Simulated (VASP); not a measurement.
A run of VASP 6.6.1:

File INCAR:

```
SYSTEM = Mg5CdS6
PREC = Accurate
ENCUT = 520
EDIFF = 1E-6
ISMEAR = 0
SIGMA = 0.1
LREAL = .FALSE.
LASPH = .TRUE.
NELM = 100
ALGO = Normal
ISIF = 2
LWAVE = .FALSE.
LCHARG = .TRUE.
GGA = PE
LELF = .TRUE.
LVHAR = .TRUE.
NBANDS = 41
```

KPOINTS

```
Automatic mesh
0
G
  4 4 1
  0 0 0
```

POSCAR

```
Mg5CdS6
1.0
    3.8946679800      0.0000000000      0.0000000000
    0.0000000000      3.8946679800      0.0000000000
    0.0000000000      0.0000000000     16.5236768100
Mg Cd S
5 1 6
Direct
    0.0000000000      0.0000000000      0.6666666700
    0.5000000000      0.5000000000      0.5000000000
    0.0000000000      0.0000000000      0.3333333300
    0.5000000000      0.5000000000      0.1666666700
    0.5000000000      0.5000000000      0.8333333300
    0.0000000000      0.0000000000      0.0000000000
    0.0000000000      0.0000000000      0.5000000000
    0.5000000000      0.5000000000      0.3333333300
    0.0000000000      0.0000000000      0.1666666700
    0.5000000000      0.5000000000      0.0000000000
    0.0000000000      0.0000000000      0.8333333300
    0.5000000000      0.5000000000      0.6666666700
```

Potentials or basis: VASP PAW PBE potentials, release 64 (Mg, Cd, S).

Launch:

```sh
$ cat potpaw_PBE.64/Mg/POTCAR potpaw_PBE.64/Cd/POTCAR potpaw_PBE.64/S/POTCAR > POTCAR
$ mpirun -np 1 vasp_std > vasp.out
```

Hardware: 1 thread of Intel(R) Xeon(R) Platinum 8488C (Sapphire Rapids) (shared host).

Task: Estimate the wall time of this run.

Result: It took 55 s on 1 thread of Intel(R) Xeon(R) Platinum 8488C (Sapphire Rapids), with other jobs on the host, peak memory 0.33 GiB. Counts: scf iterations 14, k points 6.
